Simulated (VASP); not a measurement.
## Rh: single point with PBE

Crystal: Rh.

```
CELL_PARAMETERS angstrom
2.72486 0.00000 0.00000
-1.36243 2.35980 0.00000
0.00000 0.00000 4.73590
ATOMIC_POSITIONS crystal
Rh 0.66667 0.33333 0.75000
Rh 0.33333 0.66667 0.25000
```

This isn't the form of Rh at room conditions, which is fcc.

```
Program                : VASP 6.6.1
Task                   : single point
Functional             : PBE
Potentials or basis    : VASP PAW PBE potentials, release 64 (Rh_pv)
Cutoff                 : 520 eV
k mesh                 : 18 × 18 × 10
Occupations            : gaussian, width 0.15 eV
Spin                   : no spin polarisation
Dipole correction      : no
Further INCAR settings : ALGO = Fast; EDIFF = 1e-06; NBANDS = 22
```

```json
{
  "Pressure": "-14.9 GPa",
  "Band gap on the k mesh": "zero (bands 15 and 16 overlap by 2.23 eV)"
}
```

Stress tensor (GPa, compression positive):
```
-10.31   0.00   0.00
  0.00 -10.31   0.00
  0.00   0.00 -23.97
```

Levels at points of the mesh, in eV from the Fermi level:
```
           k point  band 12  band 13  band 14  band 15  band 16  band 17  band 18  band 19
(0.00, 0.00, 0.00)    -2.21    -2.21    -1.15    -1.15     0.20     0.20     0.30     6.74
(0.50, 0.00, 0.00)    -2.05    -1.55     0.39     0.69     0.86     2.94     4.91     9.55
(0.00, 0.00, 0.50)    -2.54    -2.54    -2.54    -0.28    -0.28    -0.28    -0.28    13.05
(0.50, 0.00, 0.50)    -1.15    -0.17    -0.17     0.79     0.79     2.66     2.66     8.65
```

Run time: 59 s on 1 thread of Intel(R) Xeon(R) 6975P-C (Granite Rapids) (shared host), peak memory 0.22 GiB.

Caveat: the stress differs along the axes, from -24 to -10 GPa.
